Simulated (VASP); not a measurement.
# Bi (R-3m) in VASP: notebook

The runs below take Bi through vibrations by perturbation theory, elastic constants, with PBEsol.

Everything below comes from runs of VASP 6.6.1. Logs are shortened: lines on timing, memory, paths and dates and some standing lists are left out, and cuts for length are marked.

## 1. The cell of the first run

It takes space group R-3m (No. 166, trigonal). Conventional cell: a = 4.535 Å, b = 4.535 Å, c = 11.814 Å, α = 90.00°, β = 90.00°, γ = 120.00°. Within 4.0 Å of Bi (site symmetry 3m) lie 6 Bi at 3.06 to 3.52 Å.

## 2. Vibrations by perturbation theory, PBEsol

Contents of INCAR:

```
SYSTEM = Bi
PREC = Accurate
ENCUT = 500
EDIFF = 1E-8
ISMEAR = -1
SIGMA = 0.05
LREAL = .False.
LASPH = .True.
NELM = 120
ALGO = Normal
ISIF = 2
LWAVE = .False.
LCHARG = .False.
GGA = PS
NBANDS = 22
IBRION = 8
NSW = 1
GGA_COMPAT = .False.
```

Contents of KPOINTS:

```
Automatic mesh
0
Gamma
  6 6 6
  0 0 0
```

Contents of POSCAR:

```
Bi
1.0
    2.2675000000      1.3091417354      3.9380000000
   -2.2675000000      1.3091417354      3.9380000000
    0.0000000000     -2.6182834708      3.9380000000
Bi
2
Direct
    0.7660000000      0.7660000000      0.7660000000
    0.2340000000      0.2340000000      0.2340000000
```

Potentials or basis: VASP PAW PBE potentials, release 64 (Bi_d).

Started as:

```sh
$ cat potpaw_PBE.64/Bi_d/POTCAR > POTCAR
$ mpirun -np 1 vasp_std > vasp.out
```

OUTCAR:

```text
SYSTEM = Bi
   PREC = Accurate
   ENCUT = 500
   EDIFF = 1E-8
   ISMEAR = -1
   LREAL = .False.
   LASPH = .True.
   NELM = 120
   ISIF = 2
   GGA = PS
   IBRION = 8
   NSW = 1

 ion  position               nearest neighbor table
   1  0.766  0.766  0.766-   2 3.06   2 3.06   2 3.06   2 3.52   2 3.52   2 3.52
   2  0.234  0.234  0.234-   1 3.06   1 3.06   1 3.06   1 3.52   1 3.52   1 3.52

  LATTYP: Found a trigonal (rhomboedric) cell.
 ALAT       =     4.7289800521
 COS(alpha) =     0.5401781303

  Lattice vectors:

 A1 = (   2.2675000000,   1.3091417354,   3.9380000000)
 A2 = (  -2.2675000000,   1.3091417354,   3.9380000000)
 A3 = (   0.0000000000,  -2.6182834708,   3.9380000000)

Analysis of symmetry for initial positions (statically):
=====================================================================
 Subroutine PRICEL returns:
 Original cell was already a primitive cell.

 Routine SETGRP: Setting up the symmetry group for a
 trigonal (rhombohedral) supercell.

 Subroutine GETGRP returns: Found 12 space group operations
 (whereof 12 operations were pure point group operations)
 out of a pool of 12 trial point group operations.

The static configuration has the point symmetry D_3d.

Analysis of symmetry for dynamics (positions and initial velocities):
=====================================================================
 Subroutine PRICEL returns:
 Original cell was already a primitive cell.

 Routine SETGRP: Setting up the symmetry group for a
 trigonal (rhombohedral) supercell.

 Subroutine GETGRP returns: Found 12 space group operations
 (whereof 12 operations were pure point group operations)
 out of a pool of 12 trial point group operations.

The dynamic configuration has the point symmetry D_3d.

 Subroutine INISYM returns: Found 12 space group operations
 (whereof 12 operations are pure point group operations),
 and found     1 'primitive' translations
[... 770 lines left out ...]
    -2.267500000  1.309141735  3.938000000    -0.220507166  0.127309872  0.084645336
     0.000000000 -2.618283471  3.938000000     0.000000000 -0.254619744  0.084645336

 POSITION                                       TOTAL-FORCE (eV/Angst)
 -----------------------------------------------------------------------------------
      0.00000      0.00000      9.04952         0.000000     -0.000000     -0.052756
      0.00000      0.00000      2.76448         0.000000      0.000000      0.052756
 -----------------------------------------------------------------------------------
    total drift:                               -0.000000      0.000000     -0.000000

  FREE ENERGIE OF THE ION-ELECTRON SYSTEM (eV)
  ---------------------------------------------------
  free  energy   TOTEN  =        -8.6253178983 eV

  energy  without entropy=       -8.6219085083  energy(sigma->0) =       -8.62361320

[... ionic steps 2 to 3 ...]

--------------------------------------- Ionic step        4  -------------------------------------------

------------------------ aborting loop because EDIFF is reached ----------------------------------------

[... ionic steps 5 to 5 ...]

--------------------------------------- Ionic step        6  -------------------------------------------

 Free energy of the ion-electron system (eV)
  ---------------------------------------------------
  ---------------------------------------------------
  free energy    TOTEN  =        -0.33837244 eV

  energy without entropy =       -0.33837182

------------------------ aborting loop because EDIFF is reached ----------------------------------------

 INTERNAL STRAIN TENSOR  FOR ION    1  DIRECTION 3   (eV/Angst):
 -----------------------------------------------------------------------------
     3.84630  0.00000  0.00000
     0.00000  3.84630  0.00000
     0.00000 -0.00000  5.38106

 INTERNAL STRAIN TENSOR FOR ION    2 for displacements in x,y,z  (eV/Angst):
          X           Y           Z          XY          YZ          ZX
  --------------------------------------------------------------------------------
  x     0.00000     0.00000     0.00000     3.75042     0.00000    -6.19947
  y     3.75042    -3.75042     0.00000    -0.00000    -6.17533    -0.00000
  z    -3.84630    -3.84630    -5.38106     0.00000    -0.00000     0.00000

 SECOND DERIVATIVES (NOT SYMMETRIZED)
 ------------------------------------
               1X          1Y          1Z          2X          2Y          2Z
  1X    -2.141150    0.000000    0.000000    2.141150    0.000000    0.000000
  1Y     0.000000   -2.141150    0.000000    0.000000    2.141150    0.000000
  1Z     0.000000    0.000000   -4.465028    0.000000   -0.000000    4.465028
  2X     2.141150    0.000000    0.000000   -2.141150    0.000000    0.000000
  2Y     0.000000    2.141150    0.000000    0.000000   -2.141150    0.000000
  2Z     0.000000   -0.000000    4.465028    0.000000    0.000000   -4.465028

 Eigenvectors and eigenvalues of the dynamical matrix
 ----------------------------------------------------

   1 f  =    3.231659 THz    20.305109 2PiTHz  107.796525 cm-1    13.365060 meV
             X         Y         Z           dx          dy          dz
      0.000000  0.000000  9.049524     0.000000   -0.000000    0.707107
      0.000000  0.000000  2.764476     0.000000   -0.000000   -0.707107
[... 11 lines left out ...]
   4 f  =    0.000000 THz     0.000000 2PiTHz    0.000000 cm-1     0.000000 meV
             X         Y         Z           dx          dy          dz
      0.000000  0.000000  9.049524    -0.486714    0.455539   -0.235783
      0.000000  0.000000  2.764476    -0.486714    0.455539   -0.235783

   5 f/i=    0.000000 THz     0.000000 2PiTHz    0.000000 cm-1     0.000000 meV
             X         Y         Z           dx          dy          dz
      0.000000  0.000000  9.049524     0.512942    0.432485   -0.223266
      0.000000  0.000000  2.764476     0.512942    0.432485   -0.223266

   6 f/i=    0.000000 THz     0.000000 2PiTHz    0.000002 cm-1     0.000000 meV
             X         Y         Z           dx          dy          dz
      0.000000  0.000000  9.049524     0.000377   -0.324717   -0.628139
      0.000000  0.000000  2.764476     0.000377   -0.324717   -0.628139

--------------------------------------------------------------------------------------------------------

 ELASTIC MODULI CONTR FROM IONIC RELAXATION (kBar)
 Direction    XX          YY          ZZ          XY          YZ          ZX
 --------------------------------------------------------------------------------
 XX        -225.7441     74.3734   -105.8856      0.0000    247.0824     -0.0000
 YY          74.3734   -225.7441   -105.8856     -0.0000   -247.0824      0.0000
 ZZ        -105.8856   -105.8856   -148.1364     -0.0000      0.0000      0.0000
 XY           0.0000     -0.0000     -0.0000   -150.0587     -0.0000    248.0483
 YZ         247.0824   -247.0824      0.0000     -0.0000   -406.8389      0.0000
 ZX          -0.0000      0.0000      0.0000    248.0483      0.0000   -410.0258
 --------------------------------------------------------------------------------
```

OSZICAR:

```text
N       E                     dE             d eps       ncg     rms          rms(c)
DAV:   1     0.301040731124E+03    0.30104E+03   -0.15807E+04  1414   0.159E+03
DAV:   2     0.167710621063E+02   -0.28427E+03   -0.27692E+03  1426   0.428E+02
DAV:   3    -0.777070313762E+01   -0.24542E+02   -0.24317E+02  1708   0.140E+02
DAV:   4    -0.861124160913E+01   -0.84054E+00   -0.84018E+00  1760   0.286E+01
[... 45 lines left out ...]
RMM:  10    -0.338372419500E+00    0.72545E-07    0.57053E-08  2728   0.243E-04    0.281E-05
RMM:  11    -0.338372365956E+00    0.53544E-07   -0.19943E-08  2528   0.129E-04    0.626E-06
RMM:  12    -0.338372434136E+00   -0.68180E-07   -0.13484E-08  2845   0.729E-05    0.201E-06
RMM:  13    -0.338372441396E+00   -0.72601E-08   -0.30543E-08  2766   0.420E-05    0.852E-07
 Linear response finished
```

stdout:

```text
POSCAR found type information on POSCAR Bi
 POSCAR found :  1 types and       2 ions
 scaLAPACK will be used
 -----------------------------------------------------------------------------
|                                                                             |
|                                                                             |
|     You enforced a specific xc type in the INCAR file but a different       |
|     I HOPE YOU KNOW WHAT YOU ARE DOING!                                     |
|                                                                             |
 -----------------------------------------------------------------------------

 LDA part: xc-table for (Slater+PW92), standard interpolation
 POSCAR, INCAR and KPOINTS ok, starting setup
 FFT: planning ... GRIDC
 FFT: planning ... GRID_SOFT
 FFT: planning ... GRID
 WAVECAR not read
 entering main loop
 Linear response reoptimize wavefunctions to high precision
 Linear response DOF=           2
 Linear response progress:
 first order change of Fermi-energy  -0.53554E-04
 force on displaced ion       1 direction 1 :  -2.141   0.000  -0.000
 Linear response progress:
 first order change of Fermi-energy  -0.30074E+00
 force on displaced ion       1 direction 3 :   0.000   0.000  -4.465
 Linear response finished
```

Run time: 3.1 min. Hardware: 1 thread of Intel Xeon 6975P-C (Granite Rapids), shared host; peak memory 0.45 GiB.

Results:

* Highest phonon frequency at Γ: 108 cm⁻¹

Phonon frequencies in cm⁻¹ (negative: imaginary):
```tsv
q point	frequencies
(0.000, 0.000, 0.000)	0 0 0 75 75 108
```

Caveat: the PAW data sets were made with another functional, which shifts forces and pressure a little; spin-orbit coupling is left out, which moves the levels of the heavy elements.

## 3. Elastic constants, PBEsol

Contents of INCAR:

```
ALGO = Normal
EDIFF = 1E-8
ENCUT = 500
GGA = PS
GGA_COMPAT = False
IBRION = 6
ISIF = 3
ISMEAR = -1
LASPH = True
LCHARG = True
LREAL = False
LWAVE = False
NELM = 120
NFREE = 2
NSW = 1
POTIM = 0.015
PREC = Accurate
SIGMA = 0.05
```

Contents of KPOINTS:

```
k-points
0
Gamma
  6 6 6
```

POSCAR is that of step 2.

Potentials or basis: VASP PAW PBE potentials, release 64 (Bi_d).

Started as:

```sh
$ cat potpaw_PBE.64/Bi_d/POTCAR > POTCAR
$ mpirun -np 1 vasp_std > vasp.out
```

It took 7.7 min on 1 thread of Intel Xeon 6975P-C (Granite Rapids), shared host; peak memory 0.38 GiB.

Results (log left out):

```
Voigt bulk modulus            : 39 GPa
Highest phonon frequency at Γ : 108 cm⁻¹
```

Phonon frequencies in cm⁻¹ (negative: imaginary):
| q point | frequencies |
| --- | --- |
| (0.000, 0.000, 0.000) | 0 0 0 75 75 108 |

Elastic tensor in Voigt notation (GPa, in the Cartesian axes of the cell as first typed):
```
67 33 25  3  0  0
33 67 25 -3  0  0
25 25 44  0  0  0
 3 -3  0  1  0  0
 0  0  0  0  1  3
 0  0  0  0  3 17
```

Clamped-ion elastic tensor (GPa):
```
 90  26  36 -22   0   0
 26  90  36  22   0   0
 36  36  58   0   0   0
-22  22   0  42   0   0
  0   0   0   0  42 -22
  0   0   0   0 -22  32
```

Note on the elastic constants: the cell is under a tension of 0.35 GPa (a pressure of −0.35 GPa), the mean of the first three numbers on OUTCAR's first "in kB" line. With IBRION = 6, VASP's tables follow a convention in which the nine constants of the upper-left block (C11, C12, …, C33) lack the cell's pressure, while stability, moduli and sound speeds follow from the slopes of stress against strain, which include it. So 0.35 GPa was taken from those nine, and the others, such as C44, are unchanged. That makes C11 67 GPa in place of 68.

Caveat: the PAW data sets were made with another functional, which shifts forces and pressure a little; spin-orbit coupling is left out, which moves the levels of the heavy elements.
